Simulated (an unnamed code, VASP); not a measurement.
# Zn: VASP beside the unnamed code

```xyz
2
Lattice="2.5489 0.0000 0.0000 -1.2745 2.2074 0.0000 0.0000 0.0000 4.8622" Properties=species:S:1:pos:R:3 pbc="T T T"
Zn    0.0000    1.4716    1.2155
Zn    1.2745    0.7358    3.6466
```

Alike in both runs: functional LDA; k mesh 15 × 15 × 8; occupations gaussian, width 0.1 eV; no spin polarisation.

The unnamed code relaxed the structure, and its values are those at the end. VASP's run is a single point on that final structure, the one shown.

|  | VASP | unnamed code |
| --- | --- | --- |
| version | VASP 6.6.1 | unnamed code |
| potentials or method | VASP PAW LDA potentials, release 64 (Zn) | scalar-relativistic, plane waves, PAW |
| plane-wave cutoff (eV) | 520 | 420 |
| valence electrons in the cell | 24 | 24 |

VASP gave:

* gap on the k mesh at the Fermi level (eV): none
* pressure (GPa): 0.8

Question: Which values does the unnamed code return?

Answer: gap on the k mesh at the Fermi level (eV): none; pressure (GPa): 0.0.

The unnamed code warns that its potentials were made for another functional, while VASP's fit it. LDA's correlation is that of Perdew and Zunger in VASP and of Perdew and Wang (1992) in the unnamed code. A gap of «none» marks a metal or a gap that the smearing closes.

How long it took:

|  | VASP | unnamed code |
| --- | --- | --- |
| wall time | not given | 4.8 s |
| run on | 1 core | 4 threads |
| processor | Intel Xeon 6975P-C (Granite Rapids) | Intel Xeon Platinum 8488C (Sapphire Rapids) |
| launch command | `mpirun -np 1 vasp_std > vasp.out` | `dft run input.yaml --threads 4 --pin off --max-ram 10240MiB --backend cpu --events-out ev --progress --plain --runs-dir out` |

Each time is that of a single run on a host shared with other jobs, which can slow it. The unnamed code's time covers its whole relaxation, of 6 steps. The unnamed code was a development build.
